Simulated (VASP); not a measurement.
Here is a VASP 6.6.1 calculation.

File INCAR:

```
SYSTEM = SiO2
  PREC = Accurate
  ENCUT = 520
  EDIFF = 1E-7
  ISMEAR = -1
  SIGMA = 0.01
  LREAL = Auto
  LASPH = .TRUE.
  NELM = 60
  ALGO = Normal
  ISIF = 2
  LWAVE = .FALSE.
  LCHARG = .FALSE.
  GGA = PE
  NBANDS = 63
```

KPOINTS

```
Automatic mesh
0
G
  4 4 4
  0 0 0
```

Contents of POSCAR:

```
SiO2
1.0
   -4.4584913300      4.4584913300      4.4584913300
    4.4584913300     -4.4584913300      4.4584913300
    4.4584913300      4.4584913300     -4.4584913300
Si O
6 12
Direct
    0.5000000000      0.7500000000      0.2500000000
    0.7500000000      0.5000000000      0.2500000000
    0.2500000000      0.7500000000      0.5000000000
    0.2500000000      0.5000000000      0.7500000000
    0.5000000000      0.2500000000      0.7500000000
    0.7500000000      0.2500000000      0.5000000000
    0.6787878672      0.3863365420      0.0000000000
    0.2924513252      0.6136634580      0.6136634580
    0.6787878672      0.0000000000      0.3863365420
    0.3863365420      0.6787878672      0.0000000000
    0.0000000000      0.6787878672      0.3863365420
    0.6136634580      0.2924513252      0.6136634580
    0.6136634580      0.6136634580      0.2924513252
    0.0000000000      0.3863365420      0.6787878672
    0.3863365420      0.0000000000      0.6787878672
    0.3212121328      0.3212121328      0.7075486748
    0.7075486748      0.3212121328      0.3212121328
    0.3212121328      0.7075486748      0.3212121328
```

Potentials or basis: VASP PAW PBE potentials, release 64 (Si, O).

Command:

```console
$ cat potpaw_PBE.64/Si/POTCAR potpaw_PBE.64/O/POTCAR > POTCAR
$ mpirun -np 1 vasp_std > vasp.out
```

Question: What does it give for the largest force?

Answer: 0.010 eV/Å.

Question: Predict the pressure.

Answer: -0.5 GPa.

Question: Estimate the band gap on the k mesh.

Answer: 5.62 eV (least direct gap 5.68 eV).

Forces on the atoms (eV/Å):
```
Si   0.000  0.000  0.000
Si   0.000  0.000  0.000
Si   0.000  0.000  0.000
Si   0.000  0.000  0.000
Si   0.000  0.000  0.000
Si   0.000  0.000  0.000
O   -0.003  0.003 -0.009
O    0.009  0.003  0.003
O   -0.003 -0.009  0.003
O    0.003 -0.003 -0.009
O   -0.009 -0.003  0.003
O    0.003  0.009  0.003
O    0.003  0.003  0.009
O   -0.009  0.003 -0.003
O    0.003 -0.009 -0.003
O   -0.003 -0.003  0.009
O    0.009 -0.003 -0.003
O   -0.003  0.009 -0.003
```

A k mesh can miss the band edges.

Run time: the PBE single point behind this (18 atoms in its input) took 2.9 min of wall time on one MPI rank of Intel Xeon 6975P-C (Granite Rapids). The host was shared with other jobs.
